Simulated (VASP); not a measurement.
# H3C2N in VASP: single point with PBE+D3(BJ)

Aim: the single point of H3C2N with PBE+D3(BJ).

Program: VASP 6.6.1. These are calculated values, not measurements. Logs are shortened: lines on timing, memory, paths and dates and some standing lists are left out, and cuts for length are marked.

### 1 The cell of the first run

The cell holds a disordered packing, 36 atoms: a = 7.475 Å, b = 7.475 Å, c = 7.475 Å, α = 90.00°, β = 90.00°, γ = 90.00°.

### 2 Single point, PBE+D3(BJ)

File INCAR:

```
SYSTEM = H3C2N
  PREC = Accurate
  ENCUT = 520
  EDIFF = 1E-6
  ISMEAR = -1
  SIGMA = 0.02
  LREAL = Auto
  LASPH = .TRUE.
  NELM = 120
  ALGO = Normal
  ISIF = 2
  LWAVE = .FALSE.
  LCHARG = .FALSE.
  GGA = PE
  IVDW = 12
  NBANDS = 72
  GGA_COMPAT = .FALSE.
```

File KPOINTS:

```
Automatic mesh
0
G
  1 1 1
  0 0 0
```

File POSCAR:

```
H3C2N
1.0
    7.4745810000      0.0000000000      0.0000000000
    0.0000000000      7.4745810000      0.0000000000
    0.0000000000      0.0000000000      7.4745810000
C N H
12 6 18
Direct
    0.0980523189      0.1586577228      0.7924323785
    0.2299794463      0.2775406407      0.8895080540
    1.1246918055      0.9161048626      0.3325938939
    1.0496909459      0.8050618490      0.1885858217
    0.7516943090      0.4043035991      0.1454529692
    0.8875547673      0.3785095111      0.2810190966
    0.4310609518      0.7786924779      0.9488157263
    0.5217148627      0.8700420800      1.0973457910
    0.4159564262      0.2482814756      0.4293083452
    0.4412822605      0.4295491614      0.4684543522
    0.8076706908      0.7143945594      0.6408921115
    0.7429580334      0.8899227930      0.6828610192
    0.3235231513      0.3633113348      0.9738873657
    0.9953200052      0.7414061069      0.0568593745
    0.9937814574      0.3634585002      0.3948448749
    0.5765005423      0.9165463589      1.2369656573
    0.4516373560      0.5696239027      0.5280295979
    0.6957045485      1.0325929975      0.7173244895
    0.0632008670      0.2254306964      0.6726263318
    0.1559953662      0.0383165290      0.7477074635
   -0.0178070182      0.1318468554      0.8815878776
    1.2317881096      0.8499205507      0.4037550734
    1.1787684152      1.0293018431      0.2543821520
    1.0216091042      0.9654186636      0.4101500807
    0.7730600551      0.5408463699      0.0943464256
    0.7886863491      0.3414639563      0.0200947719
    0.6205966595      0.3789376287      0.1940443217
    0.3656793605      0.8632457124      0.8542552419
    0.5163767708      0.7168562358      0.8473250875
    0.3479258570      0.6824596589      1.0188664756
    0.5208051127      0.1714744947      0.5092191790
    0.2777145635      0.1976967003      0.4543532273
    0.4383523304      0.2091889833      0.2868388208
    0.7564169818      0.6150578875      0.7273183607
    0.7510253752      0.6997582875      0.5061153261
    0.9593313659      0.7092036330      0.6409054902
```

Potentials or basis: VASP PAW PBE potentials, release 64 (C, N, H).

On the command line:

```
cat potpaw_PBE.64/C/POTCAR potpaw_PBE.64/N/POTCAR potpaw_PBE.64/H/POTCAR > POTCAR
mpirun -np 1 vasp_gam > vasp.out
```

OUTCAR:

```text
SYSTEM = H3C2N
   PREC = Accurate
   ENCUT = 520
   EDIFF = 1E-6
   ISMEAR = -1
   LREAL = Auto
   LASPH = .TRUE.
   NELM = 120
   ISIF = 2
   GGA = PE
   IVDW = 12
 IVDW          = 12

 ion  position               nearest neighbor table
   1  0.098  0.159  0.792-  20 1.05  19 1.06  21 1.11   2 1.51
   2  0.230  0.278  0.890-  13 1.14   1 1.51
   3  0.125  0.916  0.333-  24 1.03  22 1.08  23 1.10   4 1.47
   4  0.050  0.805  0.189-  14 1.17   3 1.47
   5  0.752  0.404  0.145-  27 1.06  26 1.08  25 1.10   6 1.45
   6  0.888  0.379  0.281-  15 1.17   5 1.45
   7  0.431  0.779  0.949-  28 1.07  30 1.09  29 1.09   8 1.47
   8  0.522  0.870  0.097-  16 1.17   7 1.47
   9  0.416  0.248  0.429-  32 1.12  33 1.12  31 1.14  10 1.40
  10  0.441  0.430  0.468-  17 1.14   9 1.40
  11  0.808  0.714  0.641-  34 1.06  35 1.10  36 1.13  12 1.43
  12  0.743  0.890  0.683-  18 1.15  11 1.43
  13  0.324  0.363  0.974-   2 1.14
  14  0.995  0.741  0.057-   4 1.17
  15  0.994  0.363  0.395-   6 1.17
  16  0.577  0.917  0.237-   8 1.17
  17  0.452  0.570  0.528-  10 1.14
  18  0.696  0.033  0.717-  12 1.15
[... 16 lines left out ...]
  35  0.751  0.700  0.506-  11 1.10
  36  0.959  0.709  0.641-  11 1.13

  LATTYP: Found a simple cubic cell.
 ALAT       =     7.4745810000

  Lattice vectors:

 A1 = (   7.4745810000,   0.0000000000,   0.0000000000)
 A2 = (   0.0000000000,   7.4745810000,   0.0000000000)
 A3 = (   0.0000000000,   0.0000000000,   7.4745810000)

Analysis of symmetry for initial positions (statically):
=====================================================================
 Subroutine PRICEL returns:
 Original cell was already a primitive cell.

 Routine SETGRP: Setting up the symmetry group for a
 simple cubic supercell.

 Subroutine GETGRP returns: Found  1 space group operations
 (whereof  1 operations were pure point group operations)
 out of a pool of 48 trial point group operations.

The static configuration has the point symmetry C_1 .

Analysis of symmetry for dynamics (positions and initial velocities):
=====================================================================
 Subroutine PRICEL returns:
 Original cell was already a primitive cell.

 Routine SETGRP: Setting up the symmetry group for a
 simple cubic supercell.

 Subroutine GETGRP returns: Found  1 space group operations
 (whereof  1 operations were pure point group operations)
 out of a pool of 48 trial point group operations.

The dynamic configuration has the point symmetry C_1 .

 Subroutine INISYM returns: Found  1 space group operations
 (whereof  1 operations are pure point group operations),
 and found     1 'primitive' translations

----------------------------------------------------------------------------------------

                                     Primitive cell

  volume of cell :     417.6001

  direct lattice vectors                    reciprocal lattice vectors
     7.474581000  0.000000000  0.000000000     0.133786763  0.000000000  0.000000000
     0.000000000  7.474581000  0.000000000     0.000000000  0.133786763  0.000000000
     0.000000000  0.000000000  7.474581000     0.000000000  0.000000000  0.133786763

  length of vectors
     7.474581000  7.474581000  7.474581000     0.133786763  0.133786763  0.133786763

  position of ions in fractional coordinates (direct lattice)
     0.098052319  0.158657723  0.792432379
     0.229979446  0.277540641  0.889508054
     0.124691805  0.916104863  0.332593894
     0.049690946  0.805061849  0.188585822
     0.751694309  0.404303599  0.145452969
     0.887554767  0.378509511  0.281019097
[... 28 lines left out ...]
     0.751025375  0.699758288  0.506115326
     0.959331366  0.709203633  0.640905490

  ion indices of the primitive-cell ions
   primitive index   ion index
                 1           1
                 2           2
                 3           3
                 4           4
                 5           5
                 6           6
[... 28 lines left out ...]
                35          35
                36          36

----------------------------------------------------------------------------------------

 KPOINTS: Automatic mesh

Automatic generation of k-mesh.
 Grid dimensions read from file:
 generate k-points for:    1    1    1

 Generating k-lattice:

  Cartesian coordinates                     Fractional coordinates (reciprocal lattice)
     0.133786763  0.000000000  0.000000000     1.000000000  0.000000000  0.000000000
     0.000000000  0.133786763  0.000000000     0.000000000  1.000000000  0.000000000
     0.000000000  0.000000000  0.133786763     0.000000000  0.000000000  1.000000000

  Length of vectors
     0.133786763  0.133786763  0.133786763

  Shift w.r.t. Gamma in fractional coordinates (k-lattice)
     0.000000000  0.000000000  0.000000000

 Subroutine IBZKPT returns following result:
 ===========================================

 Found      1 irreducible k-points:

 Following reciprocal coordinates:
            Coordinates               Weight
  0.000000  0.000000  0.000000      1.000000
   k-points           NKPTS =      1   k-points in BZ     NKDIM =      1   number of bands    NBANDS=     72
   number of dos      NEDOS =    301   number of ions     NIONS =     36
   total plane-waves  NPLWV = 175616
   dimension x,y,z NGX =    56 NGY =   56 NGZ =   56
   dimension x,y,z NGXF=   112 NGYF=  112 NGZF=  112
   ions per type =              12   6  18
   NGX,Y,Z   is equivalent  to a cutoff of  12.46, 12.46, 12.46 a.u.
   NGXF,Y,Z  is equivalent  to a cutoff of  24.91, 24.91, 24.91 a.u.
 SYSTEM =  H3C2N
   PREC   = accura    normal or accurate (medium, high low for compatibility)
   ISTART =      0    job   : 0-new  1-cont  2-samecut
   ICHARG =      2    charge: 1-file 2-atom 10-const
   ISPIN  =      1    spin polarized calculation?
   LNONCOLLINEAR =      F non collinear calculations
   LSORBIT =      F    spin-orbit coupling
   LASPH  =      T    aspherical Exc in radial PAW
   ENCUT  =  520.0 eV  38.22 Ry    6.18 a.u.  13.90 13.90 13.90*2*pi/ulx,y,z
   NELM   =    120;   NELMIN=  2; NELMDL= -5     # of ELM steps
   EDIFF  = 0.1E-05   stopping-criterion for ELM
   LREAL  =      T    real-space projection
   EDIFFG = 0.1E-04   stopping-criterion for IOM
   NSW    =      0    number of steps for IOM
   IBRION =     -1    ionic relax: 0-MD 1-quasi-New 2-CG
   NFREE  =      0    steps in history (QN), initial steepest desc. (CG)
   ISIF   =      2    stress and relaxation
   ISYM   =      2    0-nonsym 1-usesym 2-fastsym
   POTIM  = 0.5000    time-step for ionic-motion
   TEBEG  =    0.0;   TEEND  =   0.0 temperature during run
   PSTRESS=    0.0 pullay stress
   NELECT =      96.0000    total number of electrons
   NUPDOWN=      -1.0000    fix difference up-down
   EMIN   =  10.00;   EMAX   =-10.00  energy-range for DOS
   EFERMI =   0.00;   METHOD = LEGACY
   ISMEAR =    -1;   SIGMA  =   0.02  broadening in eV -4-tet -1-fermi 0-gaus
   EFERMI_NEDOS =   21; number of points for ismear=-14 and -15
   IALGO  =     38    algorithm
   IMIX   =      4    mixing-type and parameters
     AMIX     =   0.40;   BMIX     =  1.00
     AMIX_MAG =   1.60;   BMIX_MAG =  1.00
  volume/ion in A,a.u.               =      11.60        78.28
  Fermi-wavevector in a.u.,A,eV,Ry     =   1.002871  1.895151 13.684062  1.005750
  Thomas-Fermi vector in A             =   2.135386
   LORBIT       =      0    0 simple, 1 ext, 2 COOP (PROOUT), +10 PAW based schemes
   GGA     = PE    functional components
   LHFCALC =     F    Hartree Fock is set to
   AEXX    =    0.0000 exact exchange contribution
   IVDW    =    12    specifies the selected vdW correction
   LEPSILON=     F    determine dielectric tensor
   LRPA    =     F    only Hartree local field effects (RPA)
 non-spin polarized calculation
  energy-cutoff  :      520.00
  volume of cell :      417.60
 maximum number of plane-waves:      5562
 NGX is ok and might be reduce to    54

 number of electron      96.0000003 magnetization

 Free energy of the ion-electron system (eV)
  ---------------------------------------------------
  ext. energy  EPLUGINS =         0.00000000
  ---------------------------------------------------
  free energy    TOTEN  =      -219.61895613 eV

  energy without entropy =     -219.61895613  energy(sigma->0) =     -219.61895613

 E-fermi :  -3.2089     XC(G=0):  -7.1153

 val. band max:       -3.7463747635   @ k =   0.0000   0.0000   0.0000
 cond. band min:       2.6789940461   @ k =   0.0000   0.0000   0.0000
 fundamental gap:      6.4253688096
 Fermi energy:        -3.2089488191

 k-point     1 :       0.0000    0.0000    0.0000
  band No.  band energies     occupation
      1     -19.0482      2.00000
      2     -18.9752      2.00000
      3     -18.9399      2.00000
      4     -18.9156      2.00000
      5     -18.7759      2.00000
      6     -18.5989      2.00000
[... 52 lines left out ...]
     59       3.7694      0.00000
     60       3.9281      0.00000
 [bands above 60 left out]

------------------------ aborting loop because EDIFF is reached ----------------------------------------

 Edisp (eV)   -2.01797

 E8    (eV) :    -0.4824

  FORCE on cell =-STRESS in cart. coord.  units (eV):
  Direction    XX          YY          ZZ          XY          YZ          ZX
  --------------------------------------------------------------------------------------
  -------------------------------------------------------------------------------------
  Total       3.27591    13.21695    -0.60641    -1.28698     2.97553    -2.63880
  in kB      12.56847    50.70856    -2.32655    -4.93766    11.41600   -10.12411
  external pressure =       20.32 kB  Pullay stress =        0.00 kB

 VOLUME and BASIS-vectors are now :
 -----------------------------------------------------------------------------
  energy-cutoff  :      520.00
  volume of cell :      417.60
      direct lattice vectors                 reciprocal lattice vectors
     7.474581000  0.000000000  0.000000000     0.133786763  0.000000000  0.000000000
     0.000000000  7.474581000  0.000000000     0.000000000  0.133786763  0.000000000
     0.000000000  0.000000000  7.474581000     0.000000000  0.000000000  0.133786763

 POSITION                                       TOTAL-FORCE (eV/Angst)
 -----------------------------------------------------------------------------------
      0.73290      1.18590      5.92310         0.639142      1.753782      2.179761
      1.71900      2.07450      6.64870        -2.899212     -3.067726     -2.177352
      0.93202      6.84750      2.48600         1.027394     -0.686220     -2.774215
      0.37142      6.01750      1.40960         0.067111      0.271691      0.030738
      5.61860      3.02200      1.08720         1.817007      1.033713     -0.547668
      6.63410      2.82920      2.10050         0.149996     -0.171524      0.347013
[... 28 lines left out ...]
      5.61360      5.23040      3.78300         0.343660     -0.700076     -0.144070
      7.17060      5.30100      4.79050        -1.106267      0.037969     -0.040865
 -----------------------------------------------------------------------------------
    total drift:                                0.010241     -0.015792      0.011077

  FREE ENERGIE OF THE ION-ELECTRON SYSTEM (eV)
  ---------------------------------------------------
  free  energy   TOTEN  =      -221.6369302664 eV

  energy  without entropy=     -221.6369302664  energy(sigma->0) =     -221.63693027
```

It used 61 s of CPU time on 1 thread of Intel(R) Xeon(R) Processor (Emerald Rapids), with other jobs on the host.

Results:

```yaml
Free_energy: -221.6369 eV
Pressure: 2.0 GPa
Largest_force: 4.749 eV/Å
Band_gap_on_the_k_mesh: 6.43 eV
Dispersion_energy_per_atom: -0.056 eV
```

Forces on the atoms (eV/Å):
```
C    0.639  1.754  2.180
C   -2.899 -3.068 -2.177
C    1.027 -0.686 -2.774
C    0.067  0.272  0.031
C    1.817  1.034 -0.548
C    0.150 -0.172  0.347
C    1.069  0.105  0.566
C    0.171 -0.202  0.129
C    0.596 -2.704 -0.644
C   -0.868 -1.580 -0.350
C    1.393  1.061 -1.415
C    0.790 -0.856  0.457
N    1.938  1.742  1.669
N    0.018 -0.080  0.281
N   -0.361 -0.030 -0.342
N   -0.064 -0.114 -0.979
N    0.229  3.145  0.935
N   -0.611  1.480  0.250
H   -0.882  0.898 -1.035
H    0.847 -1.448 -0.005
H    0.353  0.096 -0.493
H    0.280 -0.279  0.339
H    0.131 -0.015  0.400
H   -1.698  0.767  1.599
H   -0.487  0.469  0.597
H   -0.241 -1.175 -0.148
H   -0.875 -0.190 -0.065
H   -1.113  1.036  0.077
H    0.529 -0.619  0.696
H   -0.463 -0.392 -0.526
H   -0.949  0.312 -0.487
H    0.627  0.621  0.316
H    0.089  0.445  0.535
H   -0.489 -0.963  0.769
H    0.344 -0.700 -0.144
H   -1.106  0.038 -0.041
```

Caveat: the k points lie up to 0.84 Å⁻¹ apart.
